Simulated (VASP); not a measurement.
**Cr: single point with r2SCAN+rVV10**

Cr:

```xyz
1
Lattice="-1.4121 1.4121 1.4121 1.4121 -1.4121 1.4121 1.4121 1.4121 -1.4121" Properties=species:S:1:pos:R:3 pbc="T T T"
Cr    0.0000    0.0000    0.0000
```

```
Program             : VASP 6.6.1
Task                : single point
Functional          : r2SCAN
Dispersion          : rVV10
Potentials or basis : VASP PAW PBE potentials, release 64 (Cr_pv)
Cutoff              : 550 eV
k mesh              : 20 × 20 × 20
Occupations         : gaussian, width 0.1 eV
Spin                : no spin polarisation
```

* Pressure: 0.2 GPa
* Band gap on the k mesh: zero (bands 6 and 7 overlap by 3.59 eV)

Levels at points of the mesh, in eV from the Fermi level:
```csv
k point,band 2,band 3,band 4,band 5,band 6,band 7,band 8,band 9,band 10,band 11
"(0.00, 0.00, 0.00)",-44.32,-44.32,-8.55,-1.02,-1.02,-1.02,1.43,1.43,3.21,23.26
"(0.50, 0.00, 0.00)",-44.64,-44.32,-4.82,-2.70,0.98,1.35,1.79,2.99,3.15,10.62
"(0.50, 0.50, 0.50)",-45.02,-45.02,-4.59,-4.59,2.57,2.57,2.57,3.14,11.18,11.18
```

It took 89 s on 1 thread of Intel Xeon 8481C, on a shared host, peak memory 0.21 GiB.

Caveat: the PAW data sets were made with another functional, which shifts forces and pressure a little; the run has no spin polarisation. Spin polarisation is off, so any magnetic state and its effect on volume and gap are missing.
